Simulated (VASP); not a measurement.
# P (Cmce) in VASP: settings compared

Aim: see how the results for P move with the level of theory and the settings. Levels: PBE+D4, PBEsol, PBE exchange alone, PBE. Tasks: single point, relaxation of cell and atoms.

Everything below comes from runs of VASP 6.6.1. Logs are shortened: lines on timing, memory, paths and dates and some standing lists are left out, and cuts for length are marked.

**1. The cell of the first run**

Symmetry: Cmce, No. 64, orthorhombic system. Conventional cell: a = 3.295 Å, b = 10.930 Å, c = 4.544 Å, α = 90.00°, β = 90.00°, γ = 90.00°. Within 2.9 Å of P (site symmetry m) lie 3 P at 2.20 to 2.25 Å.

**2. Single point, PBE+D4**

Input file INCAR:

```
PREC     = Accurate       # precision mode
ENCUT    = 520            # plane-wave cutoff, eV
EDIFF    = 1E-7           # SCF threshold, eV
ISMEAR   = -1             # smearing method
SIGMA    = 0.05           # smearing width, eV
LREAL    = False          # projectors in reciprocal space
LASPH    = True           # aspherical terms in the spheres
NELM     = 60             # most SCF steps
ALGO     = Normal         # electronic algorithm
ISIF     = 2              # what is computed and relaxed
LWAVE    = False          # write WAVECAR
LCHARG   = False          # write CHGCAR
GGA      = PE             # functional
IVDW     = 13             # dispersion correction
NBANDS   = 18             # bands
```

Input file KPOINTS:

```
regular mesh
0
Gamma
  8 8 6
```

Input file POSCAR:

```
P
1.0
    1.6477431241     -5.4650377251      0.0000000000
    1.6477431241      5.4650377251      0.0000000000
    0.0000000000      0.0000000000      4.5436355900
P
4
Direct
    0.9041431300      0.0958568700      0.5888151700
    0.0958568700      0.9041431300      0.4111848300
    0.5958568700      0.4041431300      0.0888151700
    0.4041431300      0.5958568700      0.9111848300
```

Potentials or basis: VASP PAW PBE potentials, release 64 (P).

Started as:

```bash
cat potpaw_PBE.64/P/POTCAR > POTCAR
mpirun -np 1 vasp_std > vasp.out
```

OUTCAR:

```text
PREC = Accurate
   ENCUT = 520
   EDIFF = 1E-7
   ISMEAR = -1
   LREAL = False
   LASPH = True
   NELM = 60
   ISIF = 2
   GGA = PE
   IVDW = 13

 ion  position               nearest neighbor table
   1  0.904  0.096  0.589-   4 2.20   4 2.20   2 2.25
   2  0.096  0.904  0.411-   3 2.20   3 2.20   1 2.25
   3  0.596  0.404  0.089-   2 2.20   2 2.20   4 2.25
   4  0.404  0.596  0.911-   1 2.20   1 2.20   3 2.25

  LATTYP: Found a base centered orthorhombic cell.
 ALAT       =     3.2954862482
 B/A-ratio  =     3.3166806435
 C/A-ratio  =     1.3787451222

  Lattice vectors:

 A1 = (   1.6477431241,  -5.4650377251,   0.0000000000)
 A2 = (   1.6477431241,   5.4650377251,   0.0000000000)
 A3 = (   0.0000000000,   0.0000000000,   4.5436355900)

Analysis of symmetry for initial positions (statically):
=====================================================================
 Subroutine PRICEL returns:
 Original cell was already a primitive cell.

 Routine SETGRP: Setting up the symmetry group for a
 base centered orthorhombic supercell.

 Subroutine GETGRP returns: Found  8 space group operations
 (whereof  4 operations were pure point group operations)
 out of a pool of  8 trial point group operations.

The static configuration has the point symmetry C_2h.
 The point group associated with its full space group is D_2h.

Analysis of symmetry for dynamics (positions and initial velocities):
=====================================================================
 Subroutine PRICEL returns:
 Original cell was already a primitive cell.

 Routine SETGRP: Setting up the symmetry group for a
 base centered orthorhombic supercell.

 Subroutine GETGRP returns: Found  8 space group operations
 (whereof  4 operations were pure point group operations)
 out of a pool of  8 trial point group operations.

The dynamic configuration has the point symmetry C_2h.
 The point group associated with its full space group is D_2h.

 Subroutine INISYM returns: Found  8 space group operations
 (whereof  4 operations are pure point group operations),
 and found     1 'primitive' translations

----------------------------------------------------------------------------------------

                                     Primitive cell

  volume of cell :      81.8307

  direct lattice vectors                    reciprocal lattice vectors
     1.647743124 -5.465037725  0.000000000     0.303445357 -0.091490677  0.000000000
     1.647743124  5.465037725  0.000000000     0.303445357  0.091490677  0.000000000
[... 92 lines left out ...]
   NSW    =      0    number of steps for IOM
   IBRION =     -1    ionic relax: 0-MD 1-quasi-New 2-CG
   NFREE  =      0    steps in history (QN), initial steepest desc. (CG)
   ISIF   =      2    stress and relaxation
   ISYM   =      2    0-nonsym 1-usesym 2-fastsym
   POTIM  = 0.5000    time-step for ionic-motion
   TEBEG  =    0.0;   TEEND  =   0.0 temperature during run
   PSTRESS=    0.0 pullay stress
   NELECT =      20.0000    total number of electrons
   NUPDOWN=      -1.0000    fix difference up-down
   EMIN   =  10.00;   EMAX   =-10.00  energy-range for DOS
   EFERMI =   0.00;   METHOD = LEGACY
   ISMEAR =    -1;   SIGMA  =   0.05  broadening in eV -4-tet -1-fermi 0-gaus
   EFERMI_NEDOS =   21; number of points for ismear=-14 and -15
   IALGO  =     38    algorithm
   IMIX   =      4    mixing-type and parameters
     AMIX     =   0.40;   BMIX     =  1.00
     AMIX_MAG =   1.60;   BMIX_MAG =  1.00
  volume/ion in A,a.u.               =      20.46       138.06
  Fermi-wavevector in a.u.,A,eV,Ry     =   1.023559  1.934246 14.254450  1.047673
  Thomas-Fermi vector in A             =   2.157299
   LORBIT       =      0    0 simple, 1 ext, 2 COOP (PROOUT), +10 PAW based schemes
   GGA     = PE    functional components
   LHFCALC =     F    Hartree Fock is set to
   AEXX    =    0.0000 exact exchange contribution
   IVDW    =    13    specifies the selected vdW correction
   LEPSILON=     F    determine dielectric tensor
   LRPA    =     F    only Hartree local field effects (RPA)
 non-spin polarized calculation
  energy-cutoff  :      520.00
  volume of cell :       81.83
 maximum number of plane-waves:      2226
   NGX = 21   NGY = 21   NGZ = 17

 number of electron      20.0000004 magnetization

 Free energy of the ion-electron system (eV)
  ---------------------------------------------------
  ext. energy  EPLUGINS =         0.00000000
  ---------------------------------------------------
  free energy    TOTEN  =       -21.49072469 eV

  energy without entropy =      -21.49032755  energy(sigma->0) =      -21.49052612

 E-fermi :   5.9379     XC(G=0):  -9.4249

 val. band max:        5.8829817505   @ k =   0.5000   0.5000   0.0000
 cond. band min:       5.9929226426   @ k =   0.5000   0.5000   0.0000
 fundamental gap:      0.1099408921
 Fermi energy:         5.9378705863

 k-point     1 :       0.0000    0.0000    0.0000
  band No.  band energies     occupation
      1      -9.9430      2.00000
      2      -7.1975      2.00000
      3      -3.9261      2.00000
      4      -0.9007      2.00000
      5       0.9127      2.00000
      6       0.9771      2.00000
[... 481 lines left out ...]
      5      -0.3921      2.00000
      6       0.0379      2.00000
[... 10 lines left out ...]
     17      11.4035      0.00000
     18      12.6727      0.00000

 [... further k-points ...]

------------------------ aborting loop because EDIFF is reached ----------------------------------------

  DFT-D4 for vdW energy calculation

  Edisp (eV):   -1.44578

  FORCE on cell =-STRESS in cart. coord.  units (eV):
  Direction    XX          YY          ZZ          XY          YZ          ZX
  --------------------------------------------------------------------------------------
  -------------------------------------------------------------------------------------
  Total      -0.58108    -0.52134    -0.51163     0.00000     0.00000     0.00000
  in kB     -11.37706   -10.20745   -10.01721     0.00000     0.00000     0.00000
  external pressure =      -10.53 kB  Pullay stress =        0.00 kB

 VOLUME and BASIS-vectors are now :
 -----------------------------------------------------------------------------
  energy-cutoff  :      520.00
  volume of cell :       81.83
      direct lattice vectors                 reciprocal lattice vectors
     1.647743124 -5.465037725  0.000000000     0.303445357 -0.091490677  0.000000000
     1.647743124  5.465037725  0.000000000     0.303445357  0.091490677  0.000000000
     0.000000000  0.000000000  4.543635590     0.000000000  0.000000000  0.220088073

 POSITION                                       TOTAL-FORCE (eV/Angst)
 -----------------------------------------------------------------------------------
      1.64774     -4.41731      2.67536         0.000000      0.141019     -0.265259
      1.64774      4.41731      1.86827         0.000000     -0.141019      0.265259
      1.64774     -1.04772      0.40354         0.000000     -0.141019     -0.265259
      1.64774      1.04772      4.14009         0.000000      0.141019      0.265259
 -----------------------------------------------------------------------------------
    total drift:                               -0.000000     -0.000000      0.000000

  FREE ENERGIE OF THE ION-ELECTRON SYSTEM (eV)
  ---------------------------------------------------
  free  energy   TOTEN  =       -22.9365060893 eV

  energy  without entropy=      -22.9361089503  energy(sigma->0) =      -22.93630752
```

Run time: 1.8 min. Hardware: 1 thread of Intel Xeon Platinum 8375C at 2.90GHz (Ice Lake), shared host; peak memory 0.27 GiB.

What came out:

```yaml
Free_energy: -22.9365 eV
Pressure: -1.1 GPa
Largest_force: 0.300 eV/Å
Band_gap_on_the_k_mesh: 0.11 eV
Dispersion_energy_per_atom: -0.361 eV
```

Forces on the atoms (eV/Å):
```
P    0.000  0.141 -0.265
P    0.000 -0.141  0.265
P    0.000 -0.141 -0.265
P    0.000  0.141  0.265
```

Levels at points of the mesh, in eV from the valence-band top:
| k point | band 8 | band 9 | band 10 | band 11 | band 12 | band 13 |
| --- | --- | --- | --- | --- | --- | --- |
| (0.00, 0.00, 0.00) | -2.79 | -2.59 | -1.23 | 0.56 | 1.00 | 1.89 |
| (0.50, 0.00, 0.00) | -3.41 | -2.67 | -2.67 | 0.65 | 0.65 | 1.47 |
| (0.50, 0.50, 0.00) | -2.43 | -1.60 | 0.00 | 0.11 | 0.77 | 2.10 |
| (0.00, 0.00, 0.50) | -3.29 | -1.68 | -1.68 | 1.42 | 1.42 | 2.88 |
| (0.50, 0.00, 0.50) | -5.33 | -1.83 | -1.83 | 1.65 | 1.65 | 3.41 |
| (0.50, 0.50, 0.50) | -2.80 | -1.99 | -1.99 | 1.40 | 1.40 | 2.56 |

A k mesh can miss the band edges.

**3. Single point, PBEsol, collinear spin (19.23 Å³/atom)**

This run uses another cell than the first one, of 19.23 Å³/atom.

Input file INCAR:

```
SYSTEM = P
PREC = Accurate ; ENCUT = 520
EDIFF = 1E-7 ; ISMEAR = 0
SIGMA = 0.1 ; LREAL = .FALSE.
LASPH = .TRUE. ; NELM = 150
ALGO = Normal ; ISIF = 2
LWAVE = .FALSE. ; LCHARG = .TRUE.
ISPIN = 2 ; MAGMOM = -0.07 -0.28 0.14 -0.03
LORBIT = 11 ; GGA = PS
LELF = .TRUE. ; LVHAR = .TRUE.
NBANDS = 22
```

Input file KPOINTS:

```
regular mesh
0
G
  8 8 6
  0 0 0
```

Input file POSCAR:

```
P
1.0
    1.6141062751     -5.3534750391      0.0000000000
    1.6141062751      5.3534750391      0.0000000000
    0.0000000000      0.0000000000      4.4508823070
P
4
Direct
    0.9041431300      0.0958568700      0.5888151700
    0.0958568700      0.9041431300      0.4111848300
    0.5958568700      0.4041431300      0.0888151700
    0.4041431300      0.5958568700      0.9111848300
```

Potentials or basis: VASP PAW PBE potentials, release 64 (P).

Started as:

```bash
cat potpaw_PBE.64/P/POTCAR > POTCAR
mpirun -np 1 vasp_std > vasp.out
```

It took 3.4 min on 1 thread of Intel Xeon 6975P-C (Granite Rapids), shared host; peak memory 0.44 GiB.

Results (log left out):

* Free energy: -22.9166 eV
* Pressure: 4.5 GPa
* Largest force: 0.841 eV/Å
* Band gap on the k mesh: 0.05 eV
* Net moment: 0.00 μB per cell
* Valence electrons inside the program's atomic spheres: P 2.49

Forces in eV/Å, atoms in the order of the input:
```
P    0.000  0.549 -0.637
P    0.000 -0.549  0.637
P    0.000 -0.549 -0.637
P    0.000  0.549  0.637
```

Stress tensor (GPa, compression positive):
```
5.51 0.00 0.00
0.00 3.70 0.00
0.00 0.00 4.34
```

Levels at points of the mesh, in eV from the valence-band top:
Spin up:
| k point | band 8 | band 9 | band 10 | band 11 | band 12 | band 13 |
| --- | --- | --- | --- | --- | --- | --- |
| (0.00, 0.00, 0.00) | -3.00 | -2.61 | -1.29 | 0.48 | 0.94 | 2.00 |
| (0.50, 0.00, 0.00) | -3.54 | -2.76 | -2.76 | 0.60 | 0.60 | 1.35 |
| (0.50, 0.50, 0.00) | -2.44 | -1.67 | 0.00 | 0.05 | 0.75 | 2.30 |
| (0.00, 0.00, 0.50) | -3.37 | -1.68 | -1.68 | 1.59 | 1.59 | 3.00 |
| (0.50, 0.00, 0.50) | -5.53 | -1.86 | -1.86 | 1.58 | 1.58 | 3.56 |
| (0.50, 0.50, 0.50) | -2.87 | -1.98 | -1.98 | 1.44 | 1.44 | 2.68 |
Spin down:
```csv
k point,band 8,band 9,band 10,band 11,band 12,band 13
"(0.00, 0.00, 0.00)",-3.00,-2.61,-1.29,0.48,0.94,2.00
"(0.50, 0.00, 0.00)",-3.54,-2.76,-2.76,0.60,0.60,1.35
"(0.50, 0.50, 0.00)",-2.44,-1.67,0.00,0.05,0.75,2.30
"(0.00, 0.00, 0.50)",-3.37,-1.68,-1.68,1.59,1.59,3.00
"(0.50, 0.00, 0.50)",-5.53,-1.86,-1.86,1.58,1.58,3.56
"(0.50, 0.50, 0.50)",-2.87,-1.98,-1.98,1.44,1.44,2.68
```

Caveat: the cell stands under pressure; the PAW data sets were made with another functional, which shifts forces and pressure a little.

**4. Single point, PBEsol, collinear spin (19.64 Å³/atom)**

This run uses another cell than the first one, of 19.64 Å³/atom.

Input file INCAR:

```
  ALGO = Normal
  EDIFF = 1E-7
  ENCUT = 520
  GGA = PS
  ISIF = 2
  ISMEAR = 0
  ISPIN = 2
  LASPH = True
  LCHARG = True
  LELF = True
  LORBIT = 11
  LREAL = False
  LVHAR = True
  LWAVE = False
  MAGMOM = -0.07 -0.28 0.14 -0.03
  NBANDS = 22
  NELM = 150
  PREC = Accurate
  SIGMA = 0.1
```

Input file KPOINTS:

```
k-points
0
Gamma
  8 8 6
```

Input file POSCAR:

```
P
1.0
    1.6254735952     -5.3911768097      0.0000000000
    1.6254735952      5.3911768097      0.0000000000
    0.0000000000      0.0000000000      4.4822275814
P
4
Direct
    0.9041431300      0.0958568700      0.5888151700
    0.0958568700      0.9041431300      0.4111848300
    0.5958568700      0.4041431300      0.0888151700
    0.4041431300      0.5958568700      0.9111848300
```

Started as:

```bash
cat potpaw_PBE.64/P/POTCAR > POTCAR
mpirun -np 1 vasp_std > vasp.out
```

Wall time 3.3 min (1 thread of Intel Xeon 6975P-C (Granite Rapids), shared host); peak memory 0.44 GiB.

The run converged. Its results:

```yaml
Free_energy: -22.9530 eV
Pressure: 2.6 GPa
Largest_force: 0.634 eV/Å
Band_gap_on_the_k_mesh: 0.03 eV
Net_moment: 0.00 μB per cell
Valence_electrons_inside_the_program's_atomic_spheres: P 2.48
```

Forces on the atoms (eV/Å):
```
P    0.000  0.388 -0.501
P    0.000 -0.388  0.501
P    0.000 -0.388 -0.501
P    0.000  0.388  0.501
```

Stress tensor (GPa, compression positive):
```
3.05 0.00 0.00
0.00 2.18 0.00
0.00 0.00 2.53
```

Levels at points of the mesh, in eV from the valence-band top:
Spin up:
```
           k point  band 8  band 9  band 10  band 11  band 12  band 13
(0.00, 0.00, 0.00)   -2.96   -2.62    -1.28     0.47     0.92     1.93
(0.50, 0.00, 0.00)   -3.51   -2.75    -2.75     0.57     0.57     1.35
(0.50, 0.50, 0.00)   -2.44   -1.66     0.00     0.03     0.71     2.21
(0.00, 0.00, 0.50)   -3.36   -1.69    -1.69     1.50     1.50     2.94
(0.50, 0.00, 0.50)   -5.49   -1.87    -1.87     1.57     1.57     3.48
(0.50, 0.50, 0.50)   -2.86   -2.00    -2.00     1.39     1.39     2.60
```
Spin down:
```
           k point  band 6  band 7  band 8  band 9  band 10  band 11  band 12  band 13  band 14  band 15
(0.00, 0.00, 0.00)   -4.81   -4.19   -2.96   -2.62    -1.28     0.47     0.92     1.93     2.92     5.62
(0.50, 0.00, 0.00)   -5.79   -3.51   -3.51   -2.75    -2.75     0.57     0.57     1.35     1.35     3.35
(0.50, 0.50, 0.00)   -5.44   -4.29   -2.44   -1.66     0.00     0.03     0.71     2.21     2.80     4.99
(0.00, 0.00, 0.50)   -4.62   -3.36   -3.36   -1.69    -1.69     1.50     1.50     2.94     2.94     4.74
(0.50, 0.00, 0.50)   -5.90   -5.49   -5.49   -1.87    -1.87     1.57     1.57     3.48     3.48     4.91
(0.50, 0.50, 0.50)   -3.39   -2.86   -2.86   -2.00    -2.00     1.39     1.39     2.60     2.60     3.21
```

Caveat: the PAW data sets were made with another functional, which shifts forces and pressure a little. A k mesh can miss the band edges.

[end of part 1 of 2]
